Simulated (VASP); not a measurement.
# SnO2 (R-3m) in VASP: notebook

Runs on SnO2. Level: r2SCAN. Tasks: single point.

Program: VASP 6.6.1. These are calculated values, not measurements. Logs are shortened: lines on timing, memory, paths and dates and some standing lists are left out, and cuts for length are marked.

**1. The cell of the first run**

Symmetry: R-3m, No. 166, trigonal system. The conventional cell has a = 3.234 Å, b = 3.234 Å, c = 14.618 Å, α = 90.00°, β = 90.00°, γ = 120.00°. Within 2.8 Å of Sn (site symmetry -3m) lie 6 O at 2.13 Å. Within 2.8 Å of O (site symmetry 3m) lie 3 Sn at 2.13 Å and 3 O at 2.78 Å.

**2. Single point, r2SCAN (strain +0.0150 x Voigt [0, 0, 1, 0, 0, 0])**

POSCAR

```
SnO2
1.0
    1.6170930752      0.9336291223      4.8726014728
   -1.6170930752      0.9336291223      4.8726014728
    0.0000000000     -1.8672582446      4.8726014728
Sn O
1 2
Direct
    0.5000000000      0.5000000000      0.5000000000
    0.2371700000      0.2371700000      0.2371700000
    0.7628300000      0.7628300000      0.7628300000
```

INCAR.step1

```
SYSTEM = SnO2
PREC = Accurate
ENCUT = 520
ISMEAR = 0
SIGMA = 0.05
LREAL = .FALSE.
LASPH = .TRUE.
NELM = 80
NBANDS = 20
GGA = PE
ALGO = Normal
EDIFF = 1E-4
LWAVE = .TRUE.
LCHARG = .FALSE.
```

INCAR.step2

```
SYSTEM = SnO2
PREC = Accurate
ENCUT = 520
EDIFF = 1E-6
ISMEAR = 0
SIGMA = 0.05
LREAL = .FALSE.
LASPH = .TRUE.
NELM = 80
ALGO = Normal
ISIF = 2
LWAVE = .FALSE.
LCHARG = .FALSE.
METAGGA = R2SCAN
LMIXTAU = .TRUE.
NBANDS = 20
ISTART = 1
```

KPOINTS

```
regular mesh
0
G
  12 12 12
  0 0 0
```

Potentials or basis: VASP PAW PBE potentials, release 64 (Sn_d, O).

Launch:

```bash
$ cat potpaw_PBE.64/Sn_d/POTCAR potpaw_PBE.64/O/POTCAR > POTCAR
$ cp INCAR.step1 INCAR
$ mpirun -np 1 vasp_std > vasp.out
$ cp INCAR.step2 INCAR
$ mpirun -np 1 vasp_std > vasp.out
```

OUTCAR:

```text
SYSTEM = SnO2
   PREC = Accurate
   ENCUT = 520
   EDIFF = 1E-6
   ISMEAR = 0
   LREAL = .FALSE.
   LASPH = .TRUE.
   NELM = 80
   ISIF = 2
   METAGGA = R2SCAN
   ISTART = 1

 ion  position               nearest neighbor table
   1  0.500  0.500  0.500-   2 2.13   2 2.13   3 2.13   3 2.13   2 2.13   3 2.13
   2  0.237  0.237  0.237-   1 2.13   1 2.13   1 2.13
   3  0.763  0.763  0.763-   1 2.13   1 2.13   1 2.13

  LATTYP: Found a trigonal (rhomboedric) cell.
 ALAT       =     5.2181317025
 COS(alpha) =     0.8079253909

  Lattice vectors:

 A1 = (   1.6170930752,   0.9336291223,   4.8726014728)
 A2 = (  -1.6170930752,   0.9336291223,   4.8726014728)
 A3 = (   0.0000000000,  -1.8672582446,   4.8726014728)

Analysis of symmetry for initial positions (statically):
=====================================================================
 Subroutine PRICEL returns:
 Original cell was already a primitive cell.

 Routine SETGRP: Setting up the symmetry group for a
 trigonal (rhombohedral) supercell.

 Subroutine GETGRP returns: Found 12 space group operations
 (whereof 12 operations were pure point group operations)
 out of a pool of 12 trial point group operations.

The static configuration has the point symmetry D_3d.

Analysis of symmetry for dynamics (positions and initial velocities):
=====================================================================
 Subroutine PRICEL returns:
 Original cell was already a primitive cell.

 Routine SETGRP: Setting up the symmetry group for a
 trigonal (rhombohedral) supercell.

 Subroutine GETGRP returns: Found 12 space group operations
 (whereof 12 operations were pure point group operations)
 out of a pool of 12 trial point group operations.

The dynamic configuration has the point symmetry D_3d.

 Subroutine INISYM returns: Found 12 space group operations
 (whereof 12 operations are pure point group operations),
 and found     1 'primitive' translations

----------------------------------------------------------------------------------------

                                     Primitive cell

  volume of cell :      44.1389

  direct lattice vectors                    reciprocal lattice vectors
     1.617093075  0.933629122  4.872601473     0.309196797  0.178514854  0.068409726
    -1.617093075  0.933629122  4.872601473    -0.309196797  0.178514854  0.068409726
     0.000000000 -1.867258245  4.872601473     0.000000000 -0.357029708  0.068409726

  length of vectors
     5.218131702  5.218131702  5.218131703     0.363524557  0.363524557  0.363524557

  position of ions in fractional coordinates (direct lattice)
     0.500000000  0.500000000  0.500000000
     0.237170000  0.237170000  0.237170000
     0.762830000  0.762830000  0.762830000

  ion indices of the primitive-cell ions
   primitive index   ion index
                 1           1
                 2           2
                 3           3

----------------------------------------------------------------------------------------

 KPOINTS: regular mesh

Automatic generation of k-mesh.
 Grid dimensions read from file:
 generate k-points for:   12   12   12

 Generating k-lattice:

  Cartesian coordinates                     Fractional coordinates (reciprocal lattice)
     0.025766400  0.014876238  0.005700811     0.083333333 -0.000000000  0.000000000
    -0.025766400  0.014876238  0.005700811    -0.000000000  0.083333333  0.000000000
     0.000000000 -0.029752476  0.005700811     0.000000000  0.000000000  0.083333333

  Length of vectors
     0.030293713  0.030293713  0.030293713

  Shift w.r.t. Gamma in fractional coordinates (k-lattice)
     0.000000000  0.000000000  0.000000000

 Subroutine IBZKPT returns following result:
 ===========================================

 Found    189 irreducible k-points:

 Following reciprocal coordinates:
            Coordinates               Weight
  0.000000  0.000000  0.000000      1.000000
  0.083333  0.000000  0.000000      6.000000
  0.166667  0.000000  0.000000      6.000000
  0.250000  0.000000  0.000000      6.000000
  0.333333 -0.000000  0.000000      6.000000
  0.416667 -0.000000  0.000000      6.000000
[... 16 lines left out ...]
  0.500000  0.166667  0.000000     12.000000
 -0.416667  0.166667 -0.000000     12.000000
 [... further k-points ...]
   k-points           NKPTS =    189   k-points in BZ     NKDIM =    189   number of bands    NBANDS=     20
   number of dos      NEDOS =    301   number of ions     NIONS =      3
   total plane-waves  NPLWV =  64000
   dimension x,y,z NGX =    40 NGY =   40 NGZ =   40
   dimension x,y,z NGXF=    80 NGYF=   80 NGZF=   80
   ions per type =               1   2
   NGX,Y,Z   is equivalent  to a cutoff of  12.74, 12.74, 12.74 a.u.
   NGXF,Y,Z  is equivalent  to a cutoff of  25.49, 25.49, 25.49 a.u.
 SYSTEM =  SnO2
   PREC   = accura    normal or accurate (medium, high low for compatibility)
   ISTART =      1    job   : 0-new  1-cont  2-samecut
   ICHARG =      0    charge: 1-file 2-atom 10-const
   ISPIN  =      1    spin polarized calculation?
   LNONCOLLINEAR =      F non collinear calculations
   LSORBIT =      F    spin-orbit coupling
   LASPH  =      T    aspherical Exc in radial PAW
   ENCUT  =  520.0 eV  38.22 Ry    6.18 a.u.   9.70  9.70  9.70*2*pi/ulx,y,z
   NELM   =     80;   NELMIN=  2; NELMDL=  0     # of ELM steps
   EDIFF  = 0.1E-05   stopping-criterion for ELM
   LREAL  =      F    real-space projection
   EDIFFG = 0.1E-04   stopping-criterion for IOM
   NSW    =      0    number of steps for IOM
   IBRION =     -1    ionic relax: 0-MD 1-quasi-New 2-CG
   NFREE  =      0    steps in history (QN), initial steepest desc. (CG)
   ISIF   =      2    stress and relaxation
   ISYM   =      2    0-nonsym 1-usesym 2-fastsym
   POTIM  = 0.5000    time-step for ionic-motion
   TEBEG  =    0.0;   TEEND  =   0.0 temperature during run
   PSTRESS=    0.0 pullay stress
   NELECT =      26.0000    total number of electrons
   NUPDOWN=      -1.0000    fix difference up-down
   EMIN   =  10.00;   EMAX   =-10.00  energy-range for DOS
   EFERMI =   0.00;   METHOD = LEGACY
   ISMEAR =     0;   SIGMA  =   0.05  broadening in eV -4-tet -1-fermi 0-gaus
   EFERMI_NEDOS =   21; number of points for ismear=-14 and -15
   IALGO  =     38    algorithm
   IMIX   =      4    mixing-type and parameters
     AMIX     =   0.40;   BMIX     =  1.00
     AMIX_MAG =   1.60;   BMIX_MAG =  1.00
  volume/ion in A,a.u.               =      14.71        99.29
  Fermi-wavevector in a.u.,A,eV,Ry     =   1.372331  2.593329 25.623735  1.883291
  Thomas-Fermi vector in A             =   2.497947
   LORBIT       =      0    0 simple, 1 ext, 2 COOP (PROOUT), +10 PAW based schemes
   METAGGA = R2SCAN    functional components
   LHFCALC =     F    Hartree Fock is set to
   AEXX    =    0.0000 exact exchange contribution
   IVDW    =     0    specifies the selected vdW correction
   LEPSILON=     F    determine dielectric tensor
   LRPA    =     F    only Hartree local field effects (RPA)
 non-spin polarized calculation
 Gauss-broadening in eV      SIGMA  =   0.05
  energy-cutoff  :      520.00
  volume of cell :       44.14
 maximum number of plane-waves:      1206
   NGX = 19   NGY = 19   NGZ = 19

 number of electron      25.9999994 magnetization

 Free energy of the ion-electron system (eV)
  ---------------------------------------------------
  ext. energy  EPLUGINS =         0.00000000
  ---------------------------------------------------
  free energy    TOTEN  =       -41.59779546 eV

  energy without entropy =      -41.59779546  energy(sigma->0) =      -41.59779546

 E-fermi :   2.9323     XC(G=0): -10.5995

 val. band max:        2.6934944299   @ k =  -0.1667   0.1667   0.0000
 cond. band min:       5.1220334515   @ k =   0.0000   0.0000   0.0000
 fundamental gap:      2.4285390217
 Fermi energy:         2.9323228298

 k-point     1 :       0.0000    0.0000    0.0000
  band No.  band energies     occupation
      1     -17.8449      2.00000
      2     -17.6402      2.00000
      3     -17.6402      2.00000
      4     -17.4335      2.00000
      5     -17.4335      2.00000
      6     -16.0320      2.00000
[... 12 lines left out ...]
     19      20.7233      0.00000
     20      20.7234      0.00000

 k-point     2 :       0.0833    0.0000    0.0000
  band No.  band energies     occupation
      1     -17.8182      2.00000
      2     -17.7047      2.00000
      3     -17.6267      2.00000
      4     -17.4479      2.00000
      5     -17.4333      2.00000
      6     -15.9890      2.00000
[... 12 lines left out ...]
     19      19.0784      0.00000
     20      20.7692      0.00000

 k-point     3 :       0.1667    0.0000    0.0000
  band No.  band energies     occupation
      1     -17.9128      2.00000
      2     -17.7130      2.00000
      3     -17.5933      2.00000
      4     -17.4712      2.00000
      5     -17.4288      2.00000
      6     -15.8527      2.00000
[... 12 lines left out ...]
     19      17.7313      0.00000
     20      20.9431      0.00000

 k-point     4 :       0.2500    0.0000    0.0000
  band No.  band energies     occupation
      1     -18.1384      2.00000
      2     -17.6199      2.00000
      3     -17.5614      2.00000
      4     -17.4856      2.00000
      5     -17.4082      2.00000
      6     -15.6223      2.00000
[... 12 lines left out ...]
     19      16.7662      0.00000
     20      20.4862      0.00000

 k-point     5 :       0.3333   -0.0000    0.0000
  band No.  band energies     occupation
      1     -18.3406      2.00000
      2     -17.5712      2.00000
      3     -17.5480      2.00000
      4     -17.4621      2.00000
      5     -17.3680      2.00000
      6     -15.3345      2.00000
[... 12 lines left out ...]
     19      16.2225      0.00000
     20      18.8719      0.00000
[... 353 lines left out ...]
      6     -15.4089      2.00000
[... 12 lines left out ...]
     19      16.9173      0.00000
     20      19.3543      0.00000

 k-point    22 :       0.4167    0.1667    0.0000
  band No.  band energies     occupation
      1     -18.2843      2.00000
      2     -17.7606      2.00000
      3     -17.5166      2.00000
      4     -17.4767      2.00000
      5     -17.3615      2.00000
      6     -15.0401      2.00000
[... 12 lines left out ...]
     19      17.1072      0.00000
     20      18.1882      0.00000

 k-point    23 :       0.5000    0.1667    0.0000
  band No.  band energies     occupation
      1     -18.3770      2.00000
      2     -17.7677      2.00000
      3     -17.5304      2.00000
      4     -17.4369      2.00000
      5     -17.3616      2.00000
      6     -14.7011      2.00000
[... 12 lines left out ...]
     19      17.2031      0.00000
     20      17.4754      0.00000

 k-point    24 :      -0.4167    0.1667   -0.0000
  band No.  band energies     occupation
      1     -18.4100      2.00000
      2     -17.7702      2.00000
      3     -17.5357      2.00000
      4     -17.4064      2.00000
      5     -17.3773      2.00000
      6     -14.5604      2.00000
[... 12 lines left out ...]
     19      16.5783      0.00000
     20      17.7274      0.00000

 [... further k-points ...]
[... 5 lines left out ...]
  --------------------------------------------------------------------------------------
  -------------------------------------------------------------------------------------
  Total       -2.0644632     -2.0644632     -2.0039209      0.0000000      0.0000000     -0.0000000
  in kB      -74.9369782    -74.9369782    -72.7393818      0.0000000      0.0000000     -0.0000000
  external PRESSURE =     -74.2044460 kB  Pullay stress =       0.0000000 kB

 VOLUME and BASIS-vectors are now :
 -----------------------------------------------------------------------------
  energy-cutoff  :      520.00
  volume of cell :       44.14
      direct lattice vectors                 reciprocal lattice vectors
     1.617093075  0.933629122  4.872601473     0.309196797  0.178514854  0.068409726
    -1.617093075  0.933629122  4.872601473    -0.309196797  0.178514854  0.068409726
     0.000000000 -1.867258245  4.872601473     0.000000000 -0.357029708  0.068409726

 POSITION                                       TOTAL-FORCE (eV/Angst)
 -----------------------------------------------------------------------------------
      0.00000      0.00000      7.30890        -0.000000      0.000000      0.000000
      0.00000      0.00000      3.46690         0.000000     -0.000000     -0.757712
      0.00000      0.00000     11.15090         0.000000      0.000000      0.757712
 -----------------------------------------------------------------------------------
    total drift:                               -0.000000      0.000000      0.000000

  FREE ENERGIE OF THE ION-ELECTRON SYSTEM (eV)
  ---------------------------------------------------
  free  energy   TOTEN  =       -41.5977954583 eV

  energy  without entropy=      -41.5977954583  energy(sigma->0) =      -41.59779546
```

It took 16 min on 1 thread of Intel Xeon 8259CL, shared host; peak memory 0.36 GiB.

What came out:

| Quantity | Value |
| --- | --- |
| Free energy | -41.5978 eV |
| Pressure | -7.4 GPa |
| Largest force | 0.758 eV/Å |
| Band gap on the k mesh | 2.43 eV (least direct gap 2.54 eV) |

Forces in eV/Å, atoms in the order of the input:
```
Sn   0.000  0.000  0.000
O    0.000  0.000 -0.758
O    0.000  0.000  0.758
```

Stress tensor (GPa, compression positive):
```
-7.49  0.00  0.00
 0.00 -7.49  0.00
 0.00  0.00 -7.27
```

Caveat: the cell differs from its parent crystal (strain +0.0150 x Voigt [0, 0, 1, 0, 0, 0]); the cell stands under tension; the PAW data sets were made with another functional, which shifts forces and pressure a little; spin-orbit coupling is left out, which moves the levels of the heavy elements.

**3. Single point, r2SCAN (strain +0.0300 x Voigt [0, 0, 1, 0, 0, 0])**

POSCAR

```
SnO2
1.0
    1.6170930752      0.9336291223      4.9446103615
   -1.6170930752      0.9336291223      4.9446103615
    0.0000000000     -1.8672582446      4.9446103615
Sn O
1 2
Direct
    0.5000000000      0.5000000000      0.5000000000
    0.2371700000      0.2371700000      0.2371700000
    0.7628300000      0.7628300000      0.7628300000
```

INCAR.step1

```
SYSTEM = SnO2
ALGO     = Normal         ! electronic algorithm
EDIFF    = 1E-4           ! SCF threshold, eV
ENCUT    = 520            ! plane-wave cutoff, eV
GGA      = PE             ! functional
ISMEAR   = 0              ! smearing method
LASPH    = .True.         ! aspherical terms in the spheres
LCHARG   = .False.        ! write CHGCAR
LREAL    = .False.        ! projectors in reciprocal space
LWAVE    = .True.         ! write WAVECAR
NBANDS   = 20             ! bands
NELM     = 80             ! most SCF steps
PREC     = Accurate       ! precision mode
SIGMA    = 0.05           ! smearing width, eV
```

INCAR.step2

```
SYSTEM = SnO2
ALGO     = Normal         ! electronic algorithm
EDIFF    = 1E-6           ! SCF threshold, eV
ENCUT    = 520            ! plane-wave cutoff, eV
ISIF     = 2              ! what is computed and relaxed
ISMEAR   = 0              ! smearing method
ISTART   = 1            
LASPH    = .True.         ! aspherical terms in the spheres
LCHARG   = .False.        ! write CHGCAR
LMIXTAU  = .True.       
LREAL    = .False.        ! projectors in reciprocal space
LWAVE    = .False.        ! write WAVECAR
METAGGA  = R2SCAN         ! meta-GGA
NBANDS   = 20             ! bands
NELM     = 80             ! most SCF steps
PREC     = Accurate       ! precision mode
SIGMA    = 0.05           ! smearing width, eV
```

KPOINTS

```
k-points
0
Gamma
  12 12 12
  0 0 0
```

Potentials or basis: VASP PAW PBE potentials, release 64 (Sn_d, O).

Launch:

```bash
$ cat potpaw_PBE.64/Sn_d/POTCAR potpaw_PBE.64/O/POTCAR > POTCAR
$ cp INCAR.step1 INCAR
$ mpirun -np 1 vasp_std > vasp.out
$ cp INCAR.step2 INCAR
$ mpirun -np 1 vasp_std > vasp.out
```

Wall time 17 min (1 thread of Intel Xeon 8259CL, shared host); peak memory 0.36 GiB.

The run converged. Its results:

- Free energy: -41.5662 eV
- Pressure: -8.5 GPa
- Largest force: 0.959 eV/Å
- Band gap on the k mesh: 2.43 eV (least direct gap 2.54 eV)

Forces on the atoms (eV/Å):
```
Sn   0.000  0.000  0.000
O    0.000  0.000 -0.959
O    0.000  0.000  0.959
```

Stress tensor (GPa, compression positive):
```
-8.37  0.00  0.00
 0.00 -8.37  0.00
 0.00  0.00 -8.73
```

Levels at points of the mesh, in eV from the valence-band top:
```
           k point  band 10  band 11  band 12  band 13  band 14  band 15  band 16  band 17
(0.00, 0.00, 0.00)    -1.17    -0.79    -0.79    -0.11     2.43     6.38    11.94    11.94
(0.50, 0.00, 0.00)    -2.78    -1.45    -0.53    -0.49     5.81     8.31    10.94    12.92
(0.50, 0.50, 0.00)    -2.85    -1.18    -0.42    -0.03     5.56     7.57    11.50    12.04
(0.50, 0.50, 0.50)    -1.22    -1.12    -0.75    -0.75     3.56     6.22    12.09    12.09
```

Caveat: the cell differs from its parent crystal (strain +0.0300 x Voigt [0, 0, 1, 0, 0, 0]); the cell stands under tension; the PAW data sets were made with another functional, which shifts forces and pressure a little; spin-orbit coupling is left out, which moves the levels of the heavy elements. A k mesh can miss the band edges.

[end of part 1 of 2]
